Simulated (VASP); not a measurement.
# BeCdS4 (I4/mmm) in VASP: single point with PBE

Aim: the single point of BeCdS4 with PBE.

Everything below comes from runs of VASP 6.6.1. Logs are shortened: lines on timing, memory, paths and dates and some standing lists are left out, and cuts for length are marked.

## 1. The cell of the first run

The structure is tetragonal, space group I4/mmm (No. 139). The conventional cell has a = 4.833 Å, b = 4.833 Å, c = 9.695 Å, α = 90.00°, β = 90.00°, γ = 90.00°. Be (site symmetry 4/mmm) has 8 S at 2.76 Å and 4 Cd at 3.42 Å within 3.6 Å. Cd (site symmetry 4/mmm) has 8 S at 2.76 Å and 4 Be at 3.42 Å within 3.6 Å. Within 2.9 Å of S (site symmetry 2mm) lie 2 S at 2.16 to 2.69 Å and 2 Be at 2.76 Å and 2 Cd at 2.76 Å.

The cell was generated, and may not be a known phase.

## 2. Single point, PBE

INCAR reads:

```
SYSTEM = BeCdS4
PREC = Accurate
ENCUT = 600
EDIFF = 1E-6
ISMEAR = 0
SIGMA = 0.2
LREAL = .FALSE.
LASPH = .TRUE.
NELM = 120
ALGO = Normal
ISIF = 2
LWAVE = .FALSE.
LCHARG = .FALSE.
GGA = PE
NBANDS = 28
GGA_COMPAT = .FALSE.
```

KPOINTS reads:

```
Automatic mesh
0
G
  4 4 4
  0 0 0
```

POSCAR reads:

```
BeCdS4
1.0
   -2.4164596089      2.4164596089      4.8472634880
    2.4164596089     -2.4164596089      4.8472634880
    2.4164596089      2.4164596089     -4.8472634880
Be Cd S
1 1 4
Direct
    0.0000000000      0.0000000000      0.0000000000
    0.5000000000      0.5000000000      0.0000000000
    0.3614836438      0.8614836438      0.5000000000
    0.8614836438      0.3614836438      0.5000000000
    0.6385163562      0.1385163562      0.5000000000
    0.1385163562      0.6385163562      0.5000000000
```

Potentials or basis: VASP PAW PBE potentials, release 64 (Be, Cd, S).

Started as:

```sh
$ cat potpaw_PBE.64/Be/POTCAR potpaw_PBE.64/Cd/POTCAR potpaw_PBE.64/S/POTCAR > POTCAR
$ mpirun -np 1 vasp_std > vasp.out
```

OUTCAR:

```text
SYSTEM = BeCdS4
   PREC = Accurate
   ENCUT = 600
   EDIFF = 1E-6
   ISMEAR = 0
   LREAL = .FALSE.
   LASPH = .TRUE.
   NELM = 120
   ISIF = 2
   GGA = PE

 ion  position               nearest neighbor table
   1  0.000  0.000  0.000-
   2  0.500  0.500  0.000-   6 2.76   5 2.76   3 2.76   4 2.76   5 2.76   6 2.76   3 2.76   4 2.76

   3  0.361  0.861  0.500-   6 2.16   5 2.69   2 2.76   2 2.76
   4  0.861  0.361  0.500-   5 2.16   6 2.69   2 2.76   2 2.76
   5  0.639  0.139  0.500-   4 2.16   3 2.69   2 2.76   2 2.76
   6  0.139  0.639  0.500-   3 2.16   4 2.69   2 2.76   2 2.76

  LATTYP: Found a body centered tetragonal cell.
 ALAT       =     4.8329192178
 C/A-ratio  =     2.0059360687

  Lattice vectors:

 A1 = (  -2.4164596089,   2.4164596089,   4.8472634880)
 A2 = (   2.4164596089,  -2.4164596089,   4.8472634880)
 A3 = (   2.4164596089,   2.4164596089,  -4.8472634880)

Analysis of symmetry for initial positions (statically):
=====================================================================
 Subroutine PRICEL returns:
 Original cell was already a primitive cell.

 Routine SETGRP: Setting up the symmetry group for a
 body centered tetragonal supercell.

 Subroutine GETGRP returns: Found 16 space group operations
 (whereof 16 operations were pure point group operations)
 out of a pool of 16 trial point group operations.

The static configuration has the point symmetry D_4h.

Analysis of symmetry for dynamics (positions and initial velocities):
=====================================================================
 Subroutine PRICEL returns:
 Original cell was already a primitive cell.

 Routine SETGRP: Setting up the symmetry group for a
 body centered tetragonal supercell.

 Subroutine GETGRP returns: Found 16 space group operations
 (whereof 16 operations were pure point group operations)
 out of a pool of 16 trial point group operations.

The dynamic configuration has the point symmetry D_4h.

 Subroutine INISYM returns: Found 16 space group operations
 (whereof 16 operations are pure point group operations),
 and found     1 'primitive' translations

----------------------------------------------------------------------------------------

                                     Primitive cell

  volume of cell :     113.2181

  direct lattice vectors                    reciprocal lattice vectors
    -2.416459609  2.416459609  4.847263488     0.000000000  0.206914280  0.103150984
     2.416459609 -2.416459609  4.847263488     0.206914280  0.000000000  0.103150984
     2.416459609  2.416459609 -4.847263488     0.206914280  0.206914280  0.000000000

  length of vectors
     5.930810856  5.930810856  5.930810856     0.231200443  0.231200443  0.292620981

  position of ions in fractional coordinates (direct lattice)
     0.000000000  0.000000000  0.000000000
     0.500000000  0.500000000  0.000000000
     0.361483644  0.861483644  0.500000000
     0.861483644  0.361483644  0.500000000
     0.638516356  0.138516356  0.500000000
     0.138516356  0.638516356  0.500000000

  ion indices of the primitive-cell ions
   primitive index   ion index
                 1           1
                 2           2
                 3           3
                 4           4
                 5           5
                 6           6

----------------------------------------------------------------------------------------

 KPOINTS: Automatic mesh

Automatic generation of k-mesh.
 Grid dimensions read from file:
 generate k-points for:    4    4    4

 Generating k-lattice:

  Cartesian coordinates                     Fractional coordinates (reciprocal lattice)
     0.000000000  0.051728570  0.025787746     0.250000000  0.000000000  0.000000000
     0.051728570  0.000000000  0.025787746     0.000000000  0.250000000  0.000000000
     0.051728570  0.051728570  0.000000000     0.000000000  0.000000000  0.250000000

  Length of vectors
     0.057800111  0.057800111  0.073155245

  Shift w.r.t. Gamma in fractional coordinates (k-lattice)
     0.000000000  0.000000000  0.000000000

 Subroutine IBZKPT returns following result:
 ===========================================

 Found     13 irreducible k-points:

 Following reciprocal coordinates:
            Coordinates               Weight
  0.000000  0.000000  0.000000      1.000000
  0.250000  0.000000  0.000000      8.000000
  0.500000  0.000000  0.000000      4.000000
  0.250000  0.250000  0.000000      8.000000
  0.500000  0.250000  0.000000     16.000000
 -0.250000  0.250000  0.000000      4.000000
  0.500000  0.500000  0.000000      2.000000
  0.250000  0.250000  0.250000      2.000000
 -0.250000  0.250000  0.250000      4.000000
  0.500000  0.500000  0.250000      4.000000
 -0.250000  0.500000  0.250000      8.000000
 -0.250000 -0.250000  0.250000      2.000000
  0.500000  0.500000  0.500000      1.000000
   k-points           NKPTS =     13   k-points in BZ     NKDIM =     13   number of bands    NBANDS=     28
   number of dos      NEDOS =    301   number of ions     NIONS =      6
   total plane-waves  NPLWV = 110592
   dimension x,y,z NGX =    48 NGY =   48 NGZ =   48
   dimension x,y,z NGXF=    96 NGYF=   96 NGZF=   96
   ions per type =               1   1   4
   NGX,Y,Z   is equivalent  to a cutoff of  13.45, 13.45, 13.45 a.u.
   NGXF,Y,Z  is equivalent  to a cutoff of  26.91, 26.91, 26.91 a.u.
 SYSTEM =  BeCdS4
   PREC   = accura    normal or accurate (medium, high low for compatibility)
   ISTART =      0    job   : 0-new  1-cont  2-samecut
   ICHARG =      2    charge: 1-file 2-atom 10-const
   ISPIN  =      1    spin polarized calculation?
   LNONCOLLINEAR =      F non collinear calculations
   LSORBIT =      F    spin-orbit coupling
   LASPH  =      T    aspherical Exc in radial PAW
   ENCUT  =  600.0 eV  44.10 Ry    6.64 a.u.  11.85 11.85 11.85*2*pi/ulx,y,z
   NELM   =    120;   NELMIN=  2; NELMDL= -5     # of ELM steps
   EDIFF  = 0.1E-05   stopping-criterion for ELM
   LREAL  =      F    real-space projection
   EDIFFG = 0.1E-04   stopping-criterion for IOM
   NSW    =      0    number of steps for IOM
   IBRION =     -1    ionic relax: 0-MD 1-quasi-New 2-CG
   NFREE  =      0    steps in history (QN), initial steepest desc. (CG)
   ISIF   =      2    stress and relaxation
   ISYM   =      2    0-nonsym 1-usesym 2-fastsym
   POTIM  = 0.5000    time-step for ionic-motion
   TEBEG  =    0.0;   TEEND  =   0.0 temperature during run
   PSTRESS=    0.0 pullay stress
   NELECT =      38.0000    total number of electrons
   NUPDOWN=      -1.0000    fix difference up-down
   EMIN   =  10.00;   EMAX   =-10.00  energy-range for DOS
   EFERMI =   0.00;   METHOD = LEGACY
   ISMEAR =     0;   SIGMA  =   0.20  broadening in eV -4-tet -1-fermi 0-gaus
   EFERMI_NEDOS =   21; number of points for ismear=-14 and -15
   IALGO  =     38    algorithm
   IMIX   =      4    mixing-type and parameters
     AMIX     =   0.40;   BMIX     =  1.00
     AMIX_MAG =   1.60;   BMIX_MAG =  1.00
  volume/ion in A,a.u.               =      18.87       127.34
  Fermi-wavevector in a.u.,A,eV,Ry     =   1.137708  2.149956 17.611101  1.294379
  Thomas-Fermi vector in A             =   2.274413
   LORBIT       =      0    0 simple, 1 ext, 2 COOP (PROOUT), +10 PAW based schemes
   GGA     = PE    functional components
   LHFCALC =     F    Hartree Fock is set to
   AEXX    =    0.0000 exact exchange contribution
   IVDW    =     0    specifies the selected vdW correction
   LEPSILON=     F    determine dielectric tensor
   LRPA    =     F    only Hartree local field effects (RPA)
 non-spin polarized calculation
 Gauss-broadening in eV      SIGMA  =   0.20
  energy-cutoff  :      600.00
  volume of cell :      113.22
 maximum number of plane-waves:      3803
   NGX = 23   NGY = 23   NGZ = 23

 number of electron      37.9999999 magnetization

 Free energy of the ion-electron system (eV)
  ---------------------------------------------------
  ext. energy  EPLUGINS =         0.00000000
  ---------------------------------------------------
  free energy    TOTEN  =       -19.34434030 eV

  energy without entropy =      -19.28450110  energy(sigma->0) =      -19.31442070

 E-fermi :   4.7190     XC(G=0):  -9.8539

 val. band max:        4.6855042206   @ k =   0.2500   0.2500   0.2500
 cond. band min:       4.8065896002   @ k =  -0.2500   0.2500   0.0000
 fundamental gap:      0.1210853797
 Fermi energy:         4.7189708428

 k-point     1 :       0.0000    0.0000    0.0000
  band No.  band energies     occupation
      1     -10.9858      2.00000
      2      -9.1638      2.00000
      3      -7.6620      2.00000
      4      -6.4440      2.00000
      5      -4.2719      2.00000
      6      -4.1190      2.00000
[... 20 lines left out ...]
     27       9.9012      0.00000
     28      10.0458      0.00000

 k-point     2 :       0.2500    0.0000    0.0000
  band No.  band energies     occupation
      1     -10.7464      2.00000
      2      -9.4957      2.00000
      3      -7.4724      2.00000
      4      -6.7719      2.00000
      5      -4.0993      2.00000
      6      -4.0701      2.00000
[... 20 lines left out ...]
     27      10.3969      0.00000
     28      10.7979      0.00000

 k-point     3 :       0.5000    0.0000    0.0000
  band No.  band energies     occupation
      1     -10.1849      2.00000
      2     -10.1147      2.00000
      3      -7.2944      2.00000
      4      -7.0482      2.00000
      5      -4.0928      2.00000
      6      -4.0809      2.00000
[... 20 lines left out ...]
     27      10.4434      0.00000
     28      10.6331      0.00000

 k-point     4 :       0.2500    0.2500    0.0000
  band No.  band energies     occupation
      1     -10.3993      2.00000
      2      -9.8682      2.00000
      3      -7.4411      2.00000
      4      -6.8808      2.00000
      5      -4.0449      2.00000
      6      -4.0075      2.00000
[... 20 lines left out ...]
     27       9.7787      0.00000
     28      10.5419      0.00000

 k-point     5 :       0.5000    0.2500    0.0000
  band No.  band energies     occupation
      1     -10.3192      2.00000
      2      -9.8372      2.00000
      3      -7.7870      2.00000
      4      -6.4547      2.00000
      5      -4.1295      2.00000
      6      -4.0448      2.00000
[... 20 lines left out ...]
     27      10.4159      0.00000
     28      10.9086      0.00000

 k-point     6 :      -0.2500    0.2500    0.0000
  band No.  band energies     occupation
      1     -10.6904      2.00000
      2      -9.4312      2.00000
      3      -7.8277      2.00000
      4      -6.3122      2.00000
      5      -4.0656      2.00000
      6      -3.9874      2.00000
[... 20 lines left out ...]
     27      10.8193      0.00000
     28      11.3312      0.00000

 k-point     7 :       0.5000    0.5000    0.0000
  band No.  band energies     occupation
      1     -10.3461      2.00000
      2      -9.6667      2.00000
      3      -7.9854      2.00000
      4      -6.1769      2.00000
      5      -4.1696      2.00000
      6      -4.1249      2.00000
[... 20 lines left out ...]
     27      10.7005      0.00000
     28      10.8607      0.00000

 k-point     8 :       0.2500    0.2500    0.2500
  band No.  band energies     occupation
      1     -10.0811      2.00000
      2     -10.0811      2.00000
      3      -7.0975      2.00000
      4      -7.0975      2.00000
      5      -4.1695      2.00000
      6      -4.1216      2.00000
[... 20 lines left out ...]
     27      10.7076      0.00000
     28      10.7507      0.00000

 k-point     9 :      -0.2500    0.2500    0.2500
  band No.  band energies     occupation
      1     -10.4340      2.00000
      2      -9.6828      2.00000
      3      -8.1681      2.00000
      4      -6.0704      2.00000
      5      -4.1335      2.00000
      6      -4.0785      2.00000
[... 20 lines left out ...]
     27      10.5641      0.00000
     28      11.2860      0.00000

 k-point    10 :       0.5000    0.5000    0.2500
  band No.  band energies     occupation
      1     -10.1407      2.00000
      2      -9.9069      2.00000
      3      -8.4682      2.00000
      4      -5.8164      2.00000
      5      -4.2416      2.00000
      6      -3.9925      2.00000
[... 20 lines left out ...]
     27      10.5326      0.00000
     28      10.8716      0.00000

 k-point    11 :      -0.2500    0.5000    0.2500
  band No.  band energies     occupation
      1     -10.2049      2.00000
      2      -9.9854      2.00000
      3      -8.2996      2.00000
      4      -6.0275      2.00000
      5      -4.1184      2.00000
      6      -4.0748      2.00000
[... 20 lines left out ...]
     27       9.7072      0.00000
     28      11.2952      0.00000

 k-point    12 :      -0.2500   -0.2500    0.2500
  band No.  band energies     occupation
      1     -10.6771      2.00000
      2      -9.6319      2.00000
      3      -7.7259      2.00000
      4      -6.6346      2.00000
      5      -4.0951      2.00000
      6      -4.0951      2.00000
[... 20 lines left out ...]
     27       8.8759      0.00000
     28      10.3770      0.00000

 k-point    13 :       0.5000    0.5000    0.5000
  band No.  band energies     occupation
      1     -10.1232      2.00000
      2      -9.9141      2.00000
      3      -8.8535      2.00000
      4      -5.2735      2.00000
      5      -4.2443      2.00000
      6      -4.0693      2.00000
[... 20 lines left out ...]
     27      10.1785      0.00000
     28      11.3112      0.00000

------------------------ aborting loop because EDIFF is reached ----------------------------------------

  FORCE on cell =-STRESS in cart. coord.  units (eV):
  Direction    XX          YY          ZZ          XY          YZ          ZX
  --------------------------------------------------------------------------------------
  -------------------------------------------------------------------------------------
  Total        0.0878705      0.0878705     -0.0989499      0.0000000     -0.0000000      0.0000000
  in kB        1.2434771      1.2434771     -1.4002644      0.0000000     -0.0000000      0.0000000
  external PRESSURE =       0.3622299 kB  Pullay stress =       0.0000000 kB

 VOLUME and BASIS-vectors are now :
 -----------------------------------------------------------------------------
  energy-cutoff  :      600.00
  volume of cell :      113.22
      direct lattice vectors                 reciprocal lattice vectors
    -2.416459609  2.416459609  4.847263488     0.000000000  0.206914280  0.103150984
     2.416459609 -2.416459609  4.847263488     0.206914280  0.000000000  0.103150984
     2.416459609  2.416459609 -4.847263488     0.206914280  0.206914280  0.000000000

 POSITION                                       TOTAL-FORCE (eV/Angst)
 -----------------------------------------------------------------------------------
      0.00000      0.00000      0.00000         0.000000      0.000000     -0.000000
      0.00000      0.00000      4.84726         0.000000      0.000000     -0.000000
      2.41646      0.00000      3.50441        -0.000000      0.000000     -0.154015
      0.00000      2.41646      3.50441         0.000000     -0.000000     -0.154015
      0.00000      2.41646      1.34285         0.000000     -0.000000      0.154015
      2.41646      0.00000      1.34285        -0.000000      0.000000      0.154015
 -----------------------------------------------------------------------------------
    total drift:                               -0.000000      0.000000      0.000000

  FREE ENERGIE OF THE ION-ELECTRON SYSTEM (eV)
  ---------------------------------------------------
  free  energy   TOTEN  =       -19.3443403005 eV

  energy  without entropy=      -19.2845011000  energy(sigma->0) =      -19.31442070
```

Run time: 1.7 min. Hardware: 1 thread of Intel Xeon (Emerald Rapids), shared host; peak memory 0.33 GiB.

What came out:

* Free energy: -19.3443 eV
* Pressure: 0.0 GPa
* Largest force: 0.154 eV/Å
* Band gap on the k mesh: zero (bands 19 and 20 overlap by 1.69 eV)

Forces on the atoms (eV/Å):
```
Be   0.000  0.000  0.000
Cd   0.000  0.000  0.000
S    0.000  0.000 -0.154
S    0.000  0.000 -0.154
S    0.000  0.000  0.154
S    0.000  0.000  0.154
```

Levels at points of the mesh, in eV from the Fermi level:
| k point | band 15 | band 16 | band 17 | band 18 | band 19 | band 20 | band 21 | band 22 | band 23 | band 24 |
| --- | --- | --- | --- | --- | --- | --- | --- | --- | --- | --- |
| (0.00, 0.00, 0.00) | -2.98 | -2.98 | -2.63 | -0.38 | 0.42 | 0.42 | 0.51 | 0.58 | 1.60 | 4.78 |
| (0.50, 0.00, 0.00) | -4.07 | -2.52 | -2.45 | -1.86 | -1.51 | 2.05 | 2.46 | 2.72 | 2.75 | 4.19 |
| (0.50, 0.50, 0.00) | -2.78 | -2.08 | -1.65 | -0.43 | -0.29 | 0.57 | 1.26 | 3.25 | 3.61 | 4.62 |
| (0.50, 0.50, 0.50) | -1.95 | -1.54 | -1.54 | -1.37 | -1.37 | -1.27 | -0.93 | 1.50 | 2.49 | 2.57 |

Caveat: the k points lie up to 0.36 Å⁻¹ apart, too coarse for converged energies and pressures of a metal.

The gap in the log of VASP goes by the Fermi energy; the results here count the filled bands.